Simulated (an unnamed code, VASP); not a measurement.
One calculation of CaAl4O, two programs

```
Ca Al O
1.0
     5.63060    0.00000    0.00000
    -2.81530    4.87624    0.00000
     0.00000    0.00000    3.98686
Ca Al O
1 4 1
Direct
  0.00000 0.00000 0.00000
  0.66667 0.33333 0.00000
  0.01874 0.50937 0.50000
  0.49063 0.50937 0.50000
  0.49063 0.98126 0.50000
  0.33333 0.66667 0.00000
```

Change from the starting cell: species swapped into the HoCo4Ni type (P-6m2, No. 187).

Alike in both runs: functional PBE; k mesh 12 × 12 × 10; occupations gaussian, width 0.1 eV; no spin polarisation.

The unnamed code relaxed the structure, and its values are those at the end. VASP's run is a single point on that final structure, the one shown.

|  | VASP | unnamed code |
| --- | --- | --- |
| version | VASP 6.6.1 | unnamed code |
| potentials or method | VASP PAW PBE potentials, release 64 (Ca_sv, Al, O) | scalar-relativistic, plane waves, PAW |
| plane-wave cutoff (eV) | 520 | 420 |
| valence electrons in the cell | 28 | 28 |

|  | VASP | unnamed code | unnamed code less VASP |
| --- | --- | --- | --- |
| gap on the k mesh at the Fermi level (eV) | none | none | - |
| pressure (GPa) | 0.0 | 0.0 | +0.01 |

A gap of «none» marks a metal or a gap that the smearing closes. The functional is the same, so the differences come from potentials, cutoffs and numerics.

Cost of the runs:

- unnamed code: 266 s of wall time on 1 thread of an Intel Xeon at 2.5 GHz (Skylake/Cascade Lake), started by `dft run input.yaml --threads 1 --pin off --max-ram 2560MiB --backend cpu --events-out ev --progress --plain --runs-dir out`.

Each time is that of a single run on a host shared with other jobs, which can slow it. The unnamed code's time covers its whole relaxation, of 5 steps. The unnamed code was a development build. These times show the scale of the cost.
